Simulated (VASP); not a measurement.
The system is MoS2, a slab with vacuum.

```xyz
3
Lattice="3.2476 0.0000 0.0000 -1.6238 2.8125 0.0000 0.0000 0.0000 30.5725" Properties=species:S:1:pos:R:3 pbc="T T T"
Mo    0.0000    1.8750    9.0000
S     1.6238    0.9375   10.5327
S     1.6238    0.9375    7.4673
```

This cell differs from its parent crystal: strain +2.0%.

Base run:

* Program: VASP 6.6.1
* Functional: PBE
* Potentials or basis: VASP PAW PBE potentials, release 64 (Mo_sv, S)
* Cutoff: 520 eV
* k mesh: 12 × 12 × 1
* Occupations: fermi-dirac, width 0.02 eV
* Spin: no spin polarisation

Its results: band gap on the k mesh 1.16 eV, indirect (least direct gap 1.46 eV); largest force 0.172 eV/Å.

Question: The run is repeated on the same cell with these changes: functional from PBE to r2SCAN; occupations from fermi-dirac, width 0.02 eV to gaussian, width 0.01 eV. What comes out?

Answer: Band gap on the k mesh 1.22 eV, indirect (least direct gap 1.55 eV); largest force 0.004 eV/Å.

Caveats: the PAW data sets were made with another functional, which shifts forces and pressure a little (some runs).

A k mesh can miss the band edges.

Wall-clock times with 3 atoms in the input: PBE single point, 1.8 min; r2SCAN single point, 9.2 min. They ran on one MPI rank of Intel Xeon Platinum 8488C (Sapphire Rapids). Launch command: `mpirun -np 1 vasp_std > vasp.out`. Each time covers all that its run computed. The hosts were shared, so the times are rough.
